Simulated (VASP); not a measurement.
# Br (Immm) in VASP: settings compared

The runs below take Br through relaxation of cell and atoms, with PBEsol+D3(BJ), PBEsol+D4.

Program: VASP 6.6.1. These are calculated values, not measurements. Logs are shortened: lines on timing, memory, paths and dates and some standing lists are left out, and cuts for length are marked.

**1. The cell of the first run**

The structure is orthorhombic, space group Immm (No. 71). Conventional cell: a = 2.574 Å, b = 3.440 Å, c = 7.156 Å, α = 90.00°, β = 90.00°, γ = 90.00°. Within 3.5 Å of Br (site symmetry mmm) lie 4 Br at 2.57 to 3.44 Å.

**2. Relaxation of cell and atoms, PBEsol+D3(BJ)**

INCAR reads:

```
  PREC = Accurate
  ENCUT = 600
  EDIFF = 1E-6
  ISMEAR = -1
  SIGMA = 0.05
  LREAL = F
  LASPH = T
  NELM = 80
  ALGO = Normal
  ISIF = 3
  LWAVE = F
  LCHARG = F
  GGA = PS
  IVDW = 12
  IBRION = 2
  NSW = 60
  EDIFFG = -0.01
```

KPOINTS reads:

```
Automatic mesh
0
Gamma
  13 13 13
```

POSCAR reads:

```
Br
1.0
   -1.2867684050      1.7199972000      3.5779911600
    1.2867684050     -1.7199972000      3.5779911600
    1.2867684050      1.7199972000     -3.5779911600
Br
1
Direct
    0.0000000000      0.0000000000      0.0000000000
```

Potentials or basis: VASP PAW PBE potentials, release 64 (Br).

On the command line:

```sh
cat potpaw_PBE.64/Br/POTCAR > POTCAR
mpirun -np 1 vasp_std > vasp.out
```

OUTCAR:

```text
PREC = Accurate
   ENCUT = 600
   EDIFF = 1E-6
   ISMEAR = -1
   LREAL = F
   LASPH = T
   NELM = 80
   ISIF = 3
   GGA = PS
   IVDW = 12
   IBRION = 2
   NSW = 60
   EDIFFG = -0.01
 IVDW          = 12

 ion  position               nearest neighbor table
   1  0.000  0.000  0.000-

  LATTYP: Found a body centered orthorhombic cell.
 ALAT       =     2.5735368100
 B/A-ratio  =     1.3366796957
 C/A-ratio  =     2.7806022794

  Lattice vectors:

 A1 = (  -1.2867684050,   1.7199972000,   3.5779911600)
 A2 = (   1.2867684050,  -1.7199972000,   3.5779911600)
 A3 = (   1.2867684050,   1.7199972000,  -3.5779911600)

Analysis of symmetry for initial positions (statically):
=====================================================================
 Subroutine PRICEL returns:
 Original cell was already a primitive cell.

 Routine SETGRP: Setting up the symmetry group for a
 body centered orthorhombic supercell.

 Subroutine GETGRP returns: Found  8 space group operations
 (whereof  8 operations were pure point group operations)
 out of a pool of  8 trial point group operations.

The static configuration has the point symmetry D_2h.

Analysis of symmetry for dynamics (positions and initial velocities):
=====================================================================
 Subroutine PRICEL returns:
 Original cell was already a primitive cell.

 Routine SETGRP: Setting up the symmetry group for a
 body centered orthorhombic supercell.

 Subroutine GETGRP returns: Found  8 space group operations
 (whereof  8 operations were pure point group operations)
 out of a pool of  8 trial point group operations.

The dynamic configuration has the point symmetry D_2h.

 Subroutine INISYM returns: Found  8 space group operations
 (whereof  8 operations are pure point group operations),
 and found     1 'primitive' translations

----------------------------------------------------------------------------------------

                                     Primitive cell

  volume of cell :      31.6758

  direct lattice vectors                    reciprocal lattice vectors
    -1.286768405  1.719997200  3.577991160     0.000000000  0.290698148  0.139743218
     1.286768405 -1.719997200  3.577991160     0.388570312  0.000000000  0.139743218
     1.286768405  1.719997200 -3.577991160     0.388570312  0.290698148  0.000000000

  length of vectors
     4.173270185  4.173270185  4.173270185     0.322542370  0.412934685  0.485275489

  position of ions in fractional coordinates (direct lattice)
     0.000000000  0.000000000  0.000000000

  ion indices of the primitive-cell ions
   primitive index   ion index
                 1           1

----------------------------------------------------------------------------------------

 KPOINTS: Automatic mesh

Automatic generation of k-mesh.
 Grid dimensions read from file:
 generate k-points for:   13   13   13

 Generating k-lattice:

  Cartesian coordinates                     Fractional coordinates (reciprocal lattice)
     0.000000000  0.022361396  0.010749478     0.076923077  0.000000000  0.000000000
     0.029890024  0.000000000  0.010749478     0.000000000  0.076923077 -0.000000000
     0.029890024  0.022361396  0.000000000     0.000000000 -0.000000000  0.076923077

  Length of vectors
     0.024810952  0.031764207  0.037328884

  Shift w.r.t. Gamma in fractional coordinates (k-lattice)
     0.000000000  0.000000000  0.000000000

 Subroutine IBZKPT returns following result:
 ===========================================

 Found    343 irreducible k-points:

 Following reciprocal coordinates:
            Coordinates               Weight
  0.000000  0.000000  0.000000      1.000000
  0.076923 -0.000000  0.000000      4.000000
  0.153846  0.000000 -0.000000      4.000000
  0.230769  0.000000  0.000000      4.000000
  0.307692  0.000000 -0.000000      4.000000
  0.384615  0.000000 -0.000000      4.000000
[... 16 lines left out ...]
  0.153846  0.153846 -0.000000      8.000000
  0.230769  0.153846  0.000000      8.000000
 [... further k-points ...]
   k-points           NKPTS =    343   k-points in BZ     NKDIM =    343   number of bands    NBANDS=      7
   number of dos      NEDOS =    301   number of ions     NIONS =      1
   total plane-waves  NPLWV =  46656
   dimension x,y,z NGX =    36 NGY =   36 NGZ =   36
   dimension x,y,z NGXF=    72 NGYF=   72 NGZF=   72
   ions per type =               1
   NGX,Y,Z   is equivalent  to a cutoff of  14.34, 14.34, 14.34 a.u.
   NGXF,Y,Z  is equivalent  to a cutoff of  28.68, 28.68, 28.68 a.u.
 SYSTEM =  unknown system
   PREC   = accura    normal or accurate (medium, high low for compatibility)
   ISTART =      0    job   : 0-new  1-cont  2-samecut
   ICHARG =      2    charge: 1-file 2-atom 10-const
   ISPIN  =      1    spin polarized calculation?
   LNONCOLLINEAR =      F non collinear calculations
   LSORBIT =      F    spin-orbit coupling
   LASPH  =      T    aspherical Exc in radial PAW
   ENCUT  =  600.0 eV  44.10 Ry    6.64 a.u.   8.34  8.34  8.34*2*pi/ulx,y,z
   NELM   =     80;   NELMIN=  2; NELMDL= -5     # of ELM steps
   EDIFF  = 0.1E-05   stopping-criterion for ELM
   LREAL  =      F    real-space projection
   EDIFFG = -.1E-01   stopping-criterion for IOM
   NSW    =     60    number of steps for IOM
   IBRION =      2    ionic relax: 0-MD 1-quasi-New 2-CG
   NFREE  =      1    steps in history (QN), initial steepest desc. (CG)
   ISIF   =      3    stress and relaxation
   ISYM   =      2    0-nonsym 1-usesym 2-fastsym
   POTIM  = 0.5000    time-step for ionic-motion
   TEBEG  =    0.0;   TEEND  =   0.0 temperature during run
   PSTRESS=    0.0 pullay stress
   NELECT =       7.0000    total number of electrons
   NUPDOWN=      -1.0000    fix difference up-down
   EMIN   =  10.00;   EMAX   =-10.00  energy-range for DOS
   EFERMI =   0.00;   METHOD = LEGACY
   ISMEAR =    -1;   SIGMA  =   0.05  broadening in eV -4-tet -1-fermi 0-gaus
   EFERMI_NEDOS =   21; number of points for ismear=-14 and -15
   IALGO  =     38    algorithm
   IMIX   =      4    mixing-type and parameters
     AMIX     =   0.40;   BMIX     =  1.00
     AMIX_MAG =   1.60;   BMIX_MAG =  1.00
  volume/ion in A,a.u.               =      31.68       213.76
  Fermi-wavevector in a.u.,A,eV,Ry     =   0.989764  1.870383 13.328717  0.979633
  Thomas-Fermi vector in A             =   2.121386
   LORBIT       =      0    0 simple, 1 ext, 2 COOP (PROOUT), +10 PAW based schemes
   GGA     = PS    functional components
   LHFCALC =     F    Hartree Fock is set to
   AEXX    =    0.0000 exact exchange contribution
   IVDW    =    12    specifies the selected vdW correction
   LEPSILON=     F    determine dielectric tensor
   LRPA    =     F    only Hartree local field effects (RPA)
 conjugate gradient relaxation of ions
 non-spin polarized calculation
  energy-cutoff  :      600.00
  volume of cell :       31.68
 maximum number of plane-waves:      1071
 NGX is ok and might be reduce to    36

--------------------------------------- Ionic step        1  -------------------------------------------

 number of electron       7.0000000 magnetization

 Free energy of the ion-electron system (eV)
  ---------------------------------------------------
  ext. energy  EPLUGINS =         0.00000000
  ---------------------------------------------------
  free energy    TOTEN  =        -1.78470247 eV

  energy without entropy =       -1.77985773  energy(sigma->0) =       -1.78228010

------------------------ aborting loop because EDIFF is reached ----------------------------------------

 Edisp (eV)   -0.19496

 E8    (eV) :    -0.1201

  FORCE on cell =-STRESS in cart. coord.  units (eV):
  Direction    XX          YY          ZZ          XY          YZ          ZX
  --------------------------------------------------------------------------------------
  -------------------------------------------------------------------------------------
  Total      -0.64837    -0.30702    -0.19431     0.00000     0.00000     0.00000
  in kB     -32.79484   -15.52900    -9.82824     0.00000     0.00000     0.00000
  external pressure =      -19.38 kB  Pullay stress =        0.00 kB
[... 94 lines left out ...]
  FREE ENERGIE OF THE ION-ELECTRON SYSTEM (eV)
  ---------------------------------------------------
  free  energy   TOTEN  =        -1.9870493007 eV

  energy  without entropy=       -1.9822961282  energy(sigma->0) =       -1.98467271

[... ionic steps 4 to 12 ...]

--------------------------------------- Ionic step       13  -------------------------------------------

 number of electron       7.0000000 magnetization

------------------------ aborting loop because EDIFF is reached ----------------------------------------

 Edisp (eV)   -0.22227

 E8    (eV) :    -0.1366
[... 67 lines left out ...]
  energy  without entropy=       -1.9974972933  energy(sigma->0) =       -1.99898232

--------------------------------------- Ionic step       15  -------------------------------------------

 number of electron       7.0000000 magnetization

 Free energy of the ion-electron system (eV)
  ---------------------------------------------------
  ext. energy  EPLUGINS =         0.00000000
  ---------------------------------------------------
  free energy    TOTEN  =        -1.77820745 eV

  energy without entropy =       -1.77527126  energy(sigma->0) =       -1.77673935

 E-fermi :   1.2642     XC(G=0):  -9.0550

 val. band max:        1.2351985574   @ k =   0.0769   0.3077  -0.0000
 cond. band min:       1.2678070972   @ k =  -0.3077   0.3846   0.3077
 fundamental gap:      0.0326085399
 Fermi energy:         1.2642330190

 k-point     1 :       0.0000    0.0000    0.0000
  band No.  band energies     occupation
      1     -15.0115      2.00000
      2      -0.4372      2.00000
      3       0.3012      2.00000
      4       5.3941      0.00000
      5       6.7098      0.00000
      6      10.7642      0.00000
      7      13.3981      0.00000
[... 221 lines left out ...]
 k-point    24 :       0.2308    0.1538    0.0000
  band No.  band energies     occupation
      1     -14.2083      2.00000
      2      -1.6168      2.00000
      3      -0.5588      2.00000
      4       2.3407      0.00000
      5       9.0850      0.00000
      6      11.9787      0.00000
      7      14.4285      0.00000

 [... further k-points ...]

------------------------ aborting loop because EDIFF is reached ----------------------------------------

 Edisp (eV)   -0.22227

 E8    (eV) :    -0.1366

  FORCE on cell =-STRESS in cart. coord.  units (eV):
  Direction    XX          YY          ZZ          XY          YZ          ZX
  --------------------------------------------------------------------------------------
  -------------------------------------------------------------------------------------
  Total      -0.00003    -0.00787    -0.00443     0.00000     0.00000     0.00000
  in kB      -0.00181    -0.45491    -0.25601     0.00000     0.00000     0.00000
  external pressure =       -0.24 kB  Pullay stress =        0.00 kB
[... 16 lines left out ...]
  FREE ENERGIE OF THE ION-ELECTRON SYSTEM (eV)
  ---------------------------------------------------
  free  energy   TOTEN  =        -2.0004814476 eV

  energy  without entropy=       -1.9975452621  energy(sigma->0) =       -1.99901335

 reached required accuracy - stopping structural energy minimisation
```

It took 6 min on 1 thread of Intel Xeon 6975P-C (Granite Rapids), shared host; peak memory 0.28 GiB.

What came out:

* Free energy: -2.0005 eV
* Relaxed volume: 27.71 Å³/atom
* Relaxed cell: a = 3.908 Å, b = 3.908 Å, c = 3.908 Å, α = 142.07°, β = 130.06°, γ = 64.39°
* Space group after relaxing (to 0.1 Å): Immm (No. 71)
* Energy gained by relaxing: 20.8 meV/atom
* Ionic steps: 15
* Pressure after relaxing: 0.0 GPa
* Band gap on the k mesh: zero (an odd number of electrons rules out a gap without spin polarisation)
* Dispersion energy per atom: -0.222 eV

The path:
```tsv
step	energy change (eV)	largest force (eV/Å)	pressure (GPa)	volume (Å³)
1	0.0000	0.0000	-1.94	31.68
2	-0.0012	0.0000	1.14	29.95
3	-0.0074	0.0000	-0.47	30.75
4	-0.0123	0.0000	-0.37	30.05
5	-0.0176	0.0000	-0.09	28.78
6	-0.0178	0.0000	0.05	28.40
7	-0.0178	0.0000	-0.01	28.52
8	-0.0190	0.0000	-0.20	28.37
9	-0.0199	0.0000	-0.54	28.10
10	-0.0204	0.0000	-0.39	27.98
11	-0.0208	0.0000	-0.11	27.73
12	-0.0208	0.0000	-0.05	27.70
13	-0.0208	0.0000	-0.11	27.71
14	-0.0208	0.0000	-0.08	27.71
15	-0.0208	0.0000	-0.02	27.71
```

Final structure:
```cif
data_structure
_symmetry_space_group_name_H-M 'P 1'
_symmetry_Int_Tables_number 1
_cell_length_a 3.9076
_cell_length_b 3.9076
_cell_length_c 3.9076
_cell_angle_alpha 142.071
_cell_angle_beta 130.055
_cell_angle_gamma 64.387
_cell_volume 27.71
loop_
_atom_site_label
_atom_site_type_symbol
_atom_site_fract_x
_atom_site_fract_y
_atom_site_fract_z
_atom_site_occupancy
Br1 Br 0.00000 0.00000 0.00000 1
```

Levels at points of the mesh, in eV from the Fermi level:
```tsv
k point	band 1	band 2	band 3	band 4	band 5	band 6	band 7
(0.00, 0.00, 0.00)	-16.28	-1.70	-0.96	4.13	5.45	9.50	12.13
```

Caveat: the PAW data sets were made with another functional, which shifts forces and pressure a little; an odd number of electrons without spin polarisation forces a metal; a magnetic or distorted state may lie lower.

**3. Relaxation of cell and atoms, PBEsol+D4**

INCAR reads:

```
ALGO = Normal
EDIFF = 1E-6
EDIFFG = -0.01
ENCUT = 600
GGA = PS
IBRION = 2
ISIF = 3
ISMEAR = -1
IVDW = 13
LASPH = True
LCHARG = False
LREAL = False
LWAVE = False
NELM = 60
NSW = 60
PREC = Accurate
SIGMA = 0.05
```

KPOINTS reads:

```
k-points
0
Gamma
  13 13 13
```

POSCAR is that of step 2.

Potentials or basis: VASP PAW PBE potentials, release 64 (Br).

On the command line:

```sh
cat potpaw_PBE.64/Br/POTCAR > POTCAR
mpirun -np 1 vasp_std > vasp.out
```

Wall time 9.2 min (1 thread of Intel Xeon 6975P-C (Granite Rapids), shared host); peak memory 0.27 GiB.

It converged, with:

```yaml
Free_energy: -1.9433 eV
Relaxed_volume: 28.45 Å³/atom
Relaxed_cell: a = 3.967 Å, b = 3.967 Å, c = 3.967 Å, α = 142.60°, β = 130.57°, γ = 63.59°
Space_group_after_relaxing_to_0.1_Å: Immm (No. 71)
Energy_gained_by_relaxing: 13.6 meV/atom
Ionic_steps: 24
Pressure_after_relaxing: 0.0 GPa
Band_gap_on_the_k_mesh: zero (an odd number of electrons rules out a gap without spin polarisation)
Dispersion_energy_per_atom: -0.160 eV
```

Step by step:
| step | energy change (eV) | largest force (eV/Å) | pressure (GPa) | volume (Å³) |
| --- | --- | --- | --- | --- |
| 1 | 0.0000 | 0.0000 | -1.65 | 31.68 |
| 2 | 0.0000 | 0.0000 | 1.10 | 30.20 |
| 3 | -0.0055 | 0.0000 | -0.39 | 30.91 |
| 4 | -0.0083 | 0.0000 | -0.31 | 30.40 |
| 5 | -0.0118 | 0.0000 | -0.07 | 29.29 |
| 6 | -0.0119 | 0.0000 | 0.00 | 29.05 |
| 7 | -0.0119 | 0.0000 | 0.01 | 29.11 |
| 8 | -0.0119 | 0.0000 | 0.00 | 29.20 |
| 9 | -0.0123 | 0.0000 | -0.23 | 29.14 |
| 10 | -0.0126 | 0.0000 | -0.38 | 29.09 |
| 11 | -0.0128 | 0.0000 | -0.29 | 29.03 |
| 12 | -0.0132 | 0.0000 | -0.20 | 28.85 |
| 13 | -0.0134 | 0.0000 | 0.12 | 28.49 |
| 14 | -0.0134 | 0.0000 | -0.01 | 28.63 |
| 15 | -0.0134 | 0.0000 | 0.03 | 28.61 |
| 16 | -0.0135 | 0.0000 | -0.03 | 28.55 |
| 17 | -0.0135 | 0.0000 | -0.09 | 28.37 |
| 18 | -0.0135 | 0.0000 | -0.04 | 28.44 |
| 19 | -0.0135 | 0.0000 | -0.02 | 28.49 |
| 20 | -0.0135 | 0.0000 | -0.03 | 28.50 |
| 21 | -0.0135 | 0.0000 | -0.04 | 28.50 |
| 22 | -0.0135 | 0.0000 | -0.05 | 28.50 |
| 23 | -0.0135 | 0.0000 | -0.09 | 28.49 |
| 24 | -0.0136 | 0.0000 | 0.00 | 28.45 |

Final structure:
```
Br
1.0
    -1.27191    1.65856    3.37197
     1.27191   -1.65856    3.37197
     1.27191    1.65856   -3.37197
Br
1
Direct
  0.00000 0.00000 0.00000
```

Levels at points of the mesh, in eV from the Fermi level:
| k point | band 1 | band 2 | band 3 | band 4 | band 5 | band 6 | band 7 |
| --- | --- | --- | --- | --- | --- | --- | --- |
| (0.00, 0.00, 0.00) | -16.19 | -1.78 | -0.99 | 4.11 | 5.37 | 9.39 | 12.18 |

Caveat: the PAW data sets were made with another functional, which shifts forces and pressure a little; an odd number of electrons without spin polarisation forces a metal; a magnetic or distorted state may lie lower.

The gap in the log of VASP goes by the Fermi energy; the results here count the filled bands.